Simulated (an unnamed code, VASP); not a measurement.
**Be2Au in VASP and in the unnamed code**

File INCAR:

```
SYSTEM = Be2Au
PREC     = Accurate       ! precision mode
ENCUT    = 600            ! plane-wave cutoff, eV
EDIFF    = 1E-6           ! SCF threshold, eV
ISMEAR   = 0              ! smearing method
SIGMA    = 0.1            ! smearing width, eV
LREAL    = .False.        ! projectors in reciprocal space
LASPH    = .True.         ! aspherical terms in the spheres
NELM     = 120            ! most SCF steps
ALGO     = Normal         ! electronic algorithm
ISIF     = 2              ! what is computed and relaxed
LWAVE    = .False.        ! write WAVECAR
LCHARG   = .False.        ! write CHGCAR
GGA      = PE             ! functional
NBANDS   = 14             ! bands
GGA_COMPAT= .False.
```

KPOINTS

```
regular mesh
0
Gamma
  6 6 6
  0 0 0
```

Contents of POSCAR:

```
Be2Au
1.0
    3.6259582591      0.0000000000      0.0000000000
   -1.8129791295      3.1401719654      0.0000000000
    0.0000000000      0.0000000000      2.8625989134
Be Au
2 1
Direct
    0.3333333333      0.6666666667      0.5000000000
    0.6666666667      0.3333333333      0.5000000000
    0.0000000000      0.0000000000      0.0000000000
```

Input for the unnamed code:

```yaml
crystal:
  lattice:
    - [3.6259582591, 0.0, 0.0]
    - [-1.8129791295, 3.1401719654, 0.0]
    - [0.0, 0.0, 2.8625989134]
  atoms:
    - { symbol: Be, position: [0.3333333333, 0.6666666667, 0.5] }
    - { symbol: Be, position: [0.6666666667, 0.3333333333, 0.5] }
    - { symbol: Au, position: [0.0, 0.0, 0.0] }
basis:
  ecutwfc: 420
kpoints:
  mp_grid: { grid: [6, 6, 6] }
hamiltonian:
  xc: pbe
scf:
  occupations: { method: gaussian, width: 0.1 }
  lower_state_search: "off"
output:
  forces: true
  stress: true
  eigenvalues: true
```

Alike in both runs: task single point; functional PBE; k mesh 6 × 6 × 6; occupations gaussian, width 0.1 eV; no spin polarisation.

|  | VASP | unnamed code |
| --- | --- | --- |
| version | VASP 6.6.1 | unnamed code |
| potentials or method | VASP PAW PBE potentials, release 64 (Be, Au), cutoff 600 eV | scalar-relativistic, plane waves, PAW |
| valence electrons in the cell | 15 | 23 |

|  | VASP | unnamed code | unnamed code less VASP |
| --- | --- | --- | --- |
| gap on the k mesh at the Fermi level (eV) | none | none | - |
| pressure (GPa) | 9.4 | 9.6 | +0.17 |
| traceless stress, the component that is largest in VASP (GPa) | -14.90 | -14.79 | +0.106 |

A gap of «none» marks a metal or a gap that the smearing closes. With one functional, cell and mesh, what is left measures potentials, basis and numerics. VASP's potentials hold 15 valence electrons a cell and the unnamed code's 23, so a difference there can come from the potentials and not from the codes.

The k mesh is coarse, so the values compare programs but aren't converged. Spin-orbit coupling is off throughout.

Run times:

|  | VASP | unnamed code |
| --- | --- | --- |
| wall time | not given | 1.3 s |
| run on | 1 core | 1 thread |
| processor | Intel Xeon 8259CL | Intel Xeon Platinum 8488C (Sapphire Rapids) |
| launch command | `mpirun -np 1 vasp_std > vasp.out` | `dft run input.yaml --threads 1 --pin off --max-ram 2560MiB --backend cpu --events-out ev --progress --plain --runs-dir out` |

Each run was timed once on a host shared with other jobs, which can slow it. A run may also have computed things that aren't shown. The unnamed code was a development build.
